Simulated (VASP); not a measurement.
Write the native input for VASP 6.6.1 that does the following.

```
Task                   : relaxation of cell and atoms
Functional             : PBE
Potentials or basis    : VASP PAW PBE potentials, release 64 (Mo_sv, N)
Cutoff                 : 600 eV
k mesh                 : 4 × 4 × 4
Occupations            : gaussian, width 0.1 eV
Spin                   : collinear spin
Starting moments       : [1.0, 1.0, 1.0, 0.0, 0.0] μB
Dipole correction      : no
Further INCAR settings : ALGO = Normal; EDIFF = 1e-07; IBRION = 2; EDIFFG = -0.04; NSW = 90; ISIF = 3
```

The structure of Mo3N2 lies in POSCAR:

```
Mo3N2
1.0
    4.2135579600      0.0000000000      0.0000000000
    0.0000000000      4.2135579600      0.0000000000
    0.0000000000      0.0000000000      4.2135579600
Mo N
3 2
Direct
    0.5000000000      0.0000000000      0.0000000000
    0.0000000000      0.5000000000      0.0000000000
    0.0000000000      0.0000000000      0.5000000000
    0.5000000000      0.5000000000      0.5000000000
    0.0000000000      0.0000000000      0.0000000000
```

The cell was generated, and may not be a known phase.

One way to write it, as run:

INCAR

```
SYSTEM = Mo3N2
  PREC = Accurate
  ENCUT = 600
  EDIFF = 1E-7
  ISMEAR = 0
  SIGMA = 0.1
  LREAL = .False.
  LASPH = .True.
  NELM = 150
  ALGO = Normal
  ISIF = 3
  LWAVE = .False.
  LCHARG = .False.
  ISPIN = 2
  MAGMOM = 1 1 1 0 0
  LORBIT = 11
  LMAXMIX = 4
  GGA = PE
  IBRION = 2
  NSW = 90
  EDIFFG = -0.04
```

KPOINTS

```
regular mesh
0
Gamma
  4 4 4
  0 0 0
```

Potentials or basis: VASP PAW PBE potentials, release 64 (Mo_sv, N).

The run is started by

```console
$ cat potpaw_PBE.64/Mo_sv/POTCAR potpaw_PBE.64/N/POTCAR > POTCAR
$ mpirun -np 1 vasp_std > vasp.out
```

Results of the run:

| Property | Result |
| --- | --- |
| Relaxed volume | 13.15 Å³/atom |
| Relaxed cell | a = 4.036 Å, b = 4.036 Å, c = 4.036 Å, α = 90.00°, β = 90.00°, γ = 90.00° |
| Space group after relaxing (to 0.1 Å) | Pm-3m (No. 221) |
| Energy gained by relaxing | 156.7 meV/atom |
| Ionic steps | 4 |
| Pressure after relaxing | -0.5 GPa |
| Band gap on the k mesh | zero (filled and empty bands overlap) |
| Net moment | 0.00 μB per cell |
| Valence electrons inside the program's atomic spheres | Mo 12.44; N 3.34, 3.87 |

Caveat: the k points lie up to 0.39 Å⁻¹ apart in the final cell, too coarse for converged energies and pressures of a metal.

Wall time 6.2 min on 1 thread of Oxide Virtual Turin-like Processor, with other jobs on the host, peak memory 0.23 GiB.
